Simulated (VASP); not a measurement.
**BN: single point with PBE+D3(BJ)**

The system is BN, a slab with vacuum.

```
B N
1.0
     2.50818    0.00000    0.00000
    -1.25409    2.17215    0.00000
     0.00000    0.00000   17.50000
B N
2 2
Direct
  0.33333 0.66667 0.25714
  0.33333 0.66667 0.45714
  0.66667 0.33333 0.25714
  0.00000 0.00000 0.45714
```

```json
{
  "Program": "VASP 6.6.1",
  "Task": "single point",
  "Functional": "PBE",
  "Dispersion": "D3(BJ)",
  "Potentials or basis": "VASP PAW PBE potentials, release 64 (B, N)",
  "Cutoff": "520 eV",
  "k mesh": "12 × 12 × 1",
  "Occupations": "gaussian, width 0.05 eV",
  "Spin": "no spin polarisation"
}
```

| Property | Result |
| --- | --- |
| Largest force | 0.023 eV/Å |
| Band gap on the k mesh | 4.24 eV |
| Dispersion energy per atom | -0.102 eV |

Forces on the atoms (eV/Å):
```
B    0.000  0.000  0.023
B    0.000  0.000 -0.023
N    0.000  0.000  0.002
N    0.000  0.000 -0.002
```

Levels at points of the mesh, in eV from the valence-band top:
| k point | band 6 | band 7 | band 8 | band 9 | band 10 | band 11 |
| --- | --- | --- | --- | --- | --- | --- |
| (0.00, 0.00, 0.00) | -1.34 | -1.34 | -1.34 | 4.74 | 5.33 | 6.16 |
| (0.50, 0.00, 0.00) | -4.11 | -0.93 | -0.89 | 4.54 | 5.06 | 9.60 |

Run time: 40 s on 1 thread of Intel(R) Xeon(R) Processor (Emerald Rapids), with other jobs on the host, peak memory 0.23 GiB.
